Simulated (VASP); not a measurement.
Wanted: the native input for a VASP 6.6.1 run.

| Property | Result |
| --- | --- |
| Task | single point |
| Functional | PBE |
| Potentials or basis | VASP PAW PBE potentials, release 64 (Co, Si) |
| Cutoff | 520 eV |
| k mesh | 10 × 10 × 8 |
| Occupations | gaussian, width 0.1 eV |
| Spin | no spin polarisation |
| Dipole correction | no |
| Further INCAR settings | ALGO = Normal; EDIFF = 1e-06; NBANDS = 26 |

The structure of CoSi2 lies in POSCAR:

```
CoSi2
1.0
    2.5995408866      2.5995408866      0.0000000000
   -2.5995408866      2.5995408866      0.0000000000
    0.0000000000      0.0000000000      5.5782997346
Co Si
2 4
Direct
    0.0000000000      0.0000000000      0.0000000000
    0.5000000000      0.5000000000      0.5000000000
    0.0000000000      0.5000000000      0.7500000000
    0.5000000000      0.0000000000      0.7500000000
    0.5000000000      0.0000000000      0.2500000000
    0.0000000000      0.5000000000      0.2500000000
```

This cell differs from its parent crystal: biaxial strain in the a-b plane: -3.0 %, then relaxed in part.

One way to write it, as run:

INCAR

```
PREC     = Accurate       # precision mode
ENCUT    = 520            # plane-wave cutoff, eV
EDIFF    = 1E-6           # SCF threshold, eV
ISMEAR   = 0              # smearing method
SIGMA    = 0.1            # smearing width, eV
LREAL    = F              # projectors in reciprocal space
LASPH    = T              # aspherical terms in the spheres
NELM     = 80             # most SCF steps
ALGO     = Normal         # electronic algorithm
ISIF     = 2              # what is computed and relaxed
LWAVE    = F              # write WAVECAR
LCHARG   = F              # write CHGCAR
GGA      = PE             # functional
NBANDS   = 26             # bands
```

KPOINTS

```
Automatic mesh
0
Gamma
  10 10 8
```

Potentials or basis: VASP PAW PBE potentials, release 64 (Co, Si).

Launch:

```bash
$ cat potpaw_PBE.64/Co/POTCAR potpaw_PBE.64/Si/POTCAR > POTCAR
$ mpirun -np 1 vasp_std > vasp.out
```

Results of the run:

```json
{
 "Pressure": "4.1 GPa",
 "Band gap on the k mesh": "zero (bands 17 and 18 overlap by 3.34 eV)"
}
```

Caveat: the cell differs from its parent crystal (biaxial strain in the a-b plane: -3.0 %, then relaxed in part); the cell stands under pressure; the run has no spin polarisation.

Wall time 100 s on 1 thread of Intel(R) Xeon(R) 6975P-C (Granite Rapids) (shared host), peak memory 0.29 GiB.
